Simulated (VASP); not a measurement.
# CO2 (Pa-3) in VASP: single point with r2SCAN

Aim: the single point of CO2 with r2SCAN.

All numbers are computed with VASP 6.6.1; they aren't measurements. Logs are shortened: lines on timing, memory, paths and dates and some standing lists are left out, and cuts for length are marked.

### 1 The cell of the first run

The structure is cubic, space group Pa-3 (No. 205). Conventional cell: a = 5.225 Å, b = 5.225 Å, c = 5.225 Å, α = 90.00°, β = 90.00°, γ = 90.00°. Within 1.6 Å of C (site symmetry -3) lie 2 O at 1.16 Å. O (site symmetry 3) has 1 C at 1.16 Å within 1.6 Å.

### 2 Single point, r2SCAN

File POSCAR:

```
CO2
1.0
    5.2245940804      0.0000000000      0.0000000000
    0.0000000000      5.2245940804      0.0000000000
    0.0000000000      0.0000000000      5.2245940804
C O
4 8
Direct
    0.0000000000      0.0000000000      0.0000000000
    0.5000000000      0.0000000000      0.5000000000
    0.5000000000      0.5000000000      0.0000000000
    0.0000000000      0.5000000000      0.5000000000
    0.1279520748      0.1279520748      0.1279520748
    0.3720479252      0.8720479252      0.6279520748
    0.6279520748      0.3720479252      0.8720479252
    0.8720479252      0.6279520748      0.3720479252
    0.8720479252      0.8720479252      0.8720479252
    0.6279520748      0.1279520748      0.3720479252
    0.3720479252      0.6279520748      0.1279520748
    0.1279520748      0.3720479252      0.6279520748
```

File INCAR.step1:

```
PREC = Accurate ; ENCUT = 1480
ISMEAR = 0 ; SIGMA = 0.1
LREAL = False ; LASPH = True
NELM = 120 ; NBANDS = 44
GGA = PE ; ALGO = Normal
EDIFF = 1E-5 ; LWAVE = True
LCHARG = False ; GGA_COMPAT = False
```

File INCAR.step2:

```
PREC = Accurate ; ENCUT = 1480
EDIFF = 1E-6 ; ISMEAR = 0
SIGMA = 0.1 ; LREAL = False
LASPH = True ; NELM = 120
ALGO = Normal ; ISIF = 2
LWAVE = False ; LCHARG = False
METAGGA = R2SCAN ; LMIXTAU = True
NBANDS = 44 ; ISTART = 1
GGA_COMPAT = False
```

File KPOINTS:

```
regular mesh
0
Gamma
  4 4 4
```

Potentials or basis: VASP PAW PBE potentials, release 64 (C_h, O_h).

Launch:

```console
cat potpaw_PBE.64/C_h/POTCAR potpaw_PBE.64/O_h/POTCAR > POTCAR
cp INCAR.step1 INCAR
mpirun -np 1 vasp_std > vasp.out
cp INCAR.step2 INCAR
mpirun -np 1 vasp_std > vasp.out
```

OUTCAR:

```text
PREC = Accurate
   ENCUT = 1480
   EDIFF = 1E-6
   ISMEAR = 0
   LREAL = False
   LASPH = True
   NELM = 120
   ISIF = 2
   METAGGA = R2SCAN
   ISTART = 1

 ion  position               nearest neighbor table
   1  0.000  0.000  0.000-   5 1.16   9 1.16
   2  0.500  0.000  0.500-   6 1.16  10 1.16
   3  0.500  0.500  0.000-   7 1.16  11 1.16
   4  0.000  0.500  0.500-   8 1.16  12 1.16
   5  0.128  0.128  0.128-   1 1.16
   6  0.372  0.872  0.628-   2 1.16
   7  0.628  0.372  0.872-   3 1.16
   8  0.872  0.628  0.372-   4 1.16
   9  0.872  0.872  0.872-   1 1.16
  10  0.628  0.128  0.372-   2 1.16
  11  0.372  0.628  0.128-   3 1.16
  12  0.128  0.372  0.628-   4 1.16

  LATTYP: Found a simple cubic cell.
 ALAT       =     5.2245940804

  Lattice vectors:

 A1 = (   5.2245940804,   0.0000000000,   0.0000000000)
 A2 = (   0.0000000000,   5.2245940804,   0.0000000000)
 A3 = (   0.0000000000,   0.0000000000,   5.2245940804)

Analysis of symmetry for initial positions (statically):
=====================================================================
 Subroutine PRICEL returns:
 Original cell was already a primitive cell.

 Routine SETGRP: Setting up the symmetry group for a
 simple cubic supercell.

 Subroutine GETGRP returns: Found 24 space group operations
 (whereof  6 operations were pure point group operations)
 out of a pool of 48 trial point group operations.

The static configuration has the point symmetry S_6 .
 The point group associated with its full space group is T_h .

Analysis of symmetry for dynamics (positions and initial velocities):
=====================================================================
 Subroutine PRICEL returns:
 Original cell was already a primitive cell.

 Routine SETGRP: Setting up the symmetry group for a
 simple cubic supercell.

 Subroutine GETGRP returns: Found 24 space group operations
 (whereof  6 operations were pure point group operations)
 out of a pool of 48 trial point group operations.

The dynamic configuration has the point symmetry S_6 .
 The point group associated with its full space group is T_h .

 Subroutine INISYM returns: Found 24 space group operations
[... 109 lines left out ...]
   ISIF   =      2    stress and relaxation
   ISYM   =      2    0-nonsym 1-usesym 2-fastsym
   POTIM  = 0.5000    time-step for ionic-motion
   TEBEG  =    0.0;   TEEND  =   0.0 temperature during run
   PSTRESS=    0.0 pullay stress
   NELECT =      64.0000    total number of electrons
   NUPDOWN=      -1.0000    fix difference up-down
   EMIN   =  10.00;   EMAX   =-10.00  energy-range for DOS
   EFERMI =   0.00;   METHOD = LEGACY
   ISMEAR =     0;   SIGMA  =   0.10  broadening in eV -4-tet -1-fermi 0-gaus
   EFERMI_NEDOS =   21; number of points for ismear=-14 and -15
   IALGO  =     38    algorithm
   IMIX   =      4    mixing-type and parameters
     AMIX     =   0.40;   BMIX     =  1.00
     AMIX_MAG =   1.60;   BMIX_MAG =  1.00
  volume/ion in A,a.u.               =      11.88        80.20
  Fermi-wavevector in a.u.,A,eV,Ry     =   1.253379  2.368542 21.374179  1.570958
  Thomas-Fermi vector in A             =   2.387234
   LORBIT       =      0    0 simple, 1 ext, 2 COOP (PROOUT), +10 PAW based schemes
   METAGGA = R2SCAN    functional components
   LHFCALC =     F    Hartree Fock is set to
   AEXX    =    0.0000 exact exchange contribution
   IVDW    =     0    specifies the selected vdW correction
   LEPSILON=     F    determine dielectric tensor
   LRPA    =     F    only Hartree local field effects (RPA)
 non-spin polarized calculation
 Gauss-broadening in eV      SIGMA  =   0.10
  energy-cutoff  :     1480.00
  volume of cell :      142.61
 maximum number of plane-waves:     18528
 NGX is ok and might be reduce to    70

 number of electron      64.0000004 magnetization

 Free energy of the ion-electron system (eV)
  ---------------------------------------------------
  ext. energy  EPLUGINS =         0.00000000
  ---------------------------------------------------
  free energy    TOTEN  =      -104.35097433 eV

  energy without entropy =     -104.35097433  energy(sigma->0) =     -104.35097433

 E-fermi :  -1.6569     XC(G=0):  -9.4720

 val. band max:       -2.0885989260   @ k =   0.0000   0.0000   0.0000
 cond. band min:       5.7248228231   @ k =   0.0000   0.0000   0.0000
 fundamental gap:      7.8134217491
 Fermi energy:        -1.6569024327

 k-point     1 :       0.0000    0.0000    0.0000
  band No.  band energies     occupation
      1     -24.2024      2.00000
      2     -23.7580      2.00000
      3     -23.7580      2.00000
      4     -23.7580      2.00000
      5     -22.8212      2.00000
      6     -22.8212      2.00000
[... 506 lines left out ...]
     43       8.9955      0.00000
     44       8.9955      0.00000

------------------------ aborting loop because EDIFF is reached ----------------------------------------

  FORCE on cell =-STRESS in cart. coord.  units (eV):
  Direction    XX          YY          ZZ          XY          YZ          ZX
  --------------------------------------------------------------------------------------
  -------------------------------------------------------------------------------------
  Total        2.4840382      2.4840382      2.4840382      0.0000000      0.0000000      0.0000000
  in kB       27.9068744     27.9068744     27.9068744      0.0000000      0.0000000      0.0000000
  external PRESSURE =      27.9068744 kB  Pullay stress =       0.0000000 kB

 VOLUME and BASIS-vectors are now :
 -----------------------------------------------------------------------------
  energy-cutoff  :     1480.00
  volume of cell :      142.61
      direct lattice vectors                 reciprocal lattice vectors
     5.224594080  0.000000000  0.000000000     0.191402429  0.000000000  0.000000000
     0.000000000  5.224594080  0.000000000     0.000000000  0.191402429  0.000000000
     0.000000000  0.000000000  5.224594080     0.000000000  0.000000000  0.191402429

 POSITION                                       TOTAL-FORCE (eV/Angst)
 -----------------------------------------------------------------------------------
      0.00000      0.00000      0.00000         0.000000      0.000000      0.000000
      2.61230      0.00000      2.61230         0.000000      0.000000      0.000000
      2.61230      2.61230      0.00000         0.000000      0.000000      0.000000
      0.00000      2.61230      2.61230         0.000000      0.000000      0.000000
      0.66850      0.66850      0.66850        -0.052953     -0.052953     -0.052953
      1.94380      4.55610      3.28079         0.052953      0.052953     -0.052953
      3.28079      1.94380      4.55610        -0.052953      0.052953      0.052953
      4.55610      3.28079      1.94380         0.052953     -0.052953      0.052953
      4.55610      4.55610      4.55610         0.052953      0.052953      0.052953
      3.28079      0.66850      1.94380        -0.052953     -0.052953      0.052953
      1.94380      3.28079      0.66850         0.052953     -0.052953     -0.052953
      0.66850      1.94380      3.28079        -0.052953      0.052953     -0.052953
 -----------------------------------------------------------------------------------
    total drift:                                0.000000      0.000000      0.000000

  FREE ENERGIE OF THE ION-ELECTRON SYSTEM (eV)
  ---------------------------------------------------
  free  energy   TOTEN  =      -104.3509743327 eV

  energy  without entropy=     -104.3509743326  energy(sigma->0) =     -104.35097433
```

OUTCAR.step1:

```text
PREC = Accurate
   ENCUT = 1480
   ISMEAR = 0
   LREAL = False
   LASPH = True
[... 763 lines left out ...]
      4.55610      4.55610      4.55610        -0.485967     -0.485967     -0.485967
      3.28079      0.66850      1.94380         0.485967      0.485967     -0.485967
      1.94380      3.28079      0.66850        -0.485967      0.485967      0.485967
      0.66850      1.94380      3.28079         0.485967     -0.485967      0.485967
 -----------------------------------------------------------------------------------
    total drift:                                0.000000      0.000000      0.000000

  FREE ENERGIE OF THE ION-ELECTRON SYSTEM (eV)
  ---------------------------------------------------
  free  energy   TOTEN  =       -92.5089089743 eV

  energy  without entropy=      -92.5089089743  energy(sigma->0) =      -92.50890897
```

It took 21 min on 1 thread of Intel Xeon Platinum 8488C (Sapphire Rapids), shared host; peak memory 0.87 GiB.

What came out:

* Free energy: -104.3510 eV
* Pressure: 2.8 GPa
* Largest force: 0.092 eV/Å
* Band gap on the k mesh: 7.81 eV

Forces in eV/Å, atoms in the order of the input:
```
C    0.000  0.000  0.000
C    0.000  0.000  0.000
C    0.000  0.000  0.000
C    0.000  0.000  0.000
O   -0.053 -0.053 -0.053
O    0.053  0.053 -0.053
O   -0.053  0.053  0.053
O    0.053 -0.053  0.053
O    0.053  0.053  0.053
O   -0.053 -0.053  0.053
O    0.053 -0.053 -0.053
O   -0.053  0.053 -0.053
```

Caveat: the PAW data sets were made with another functional, which shifts forces and pressure a little. r2SCAN opens gaps a little over a GGA but as a rule still falls short of measured ones.
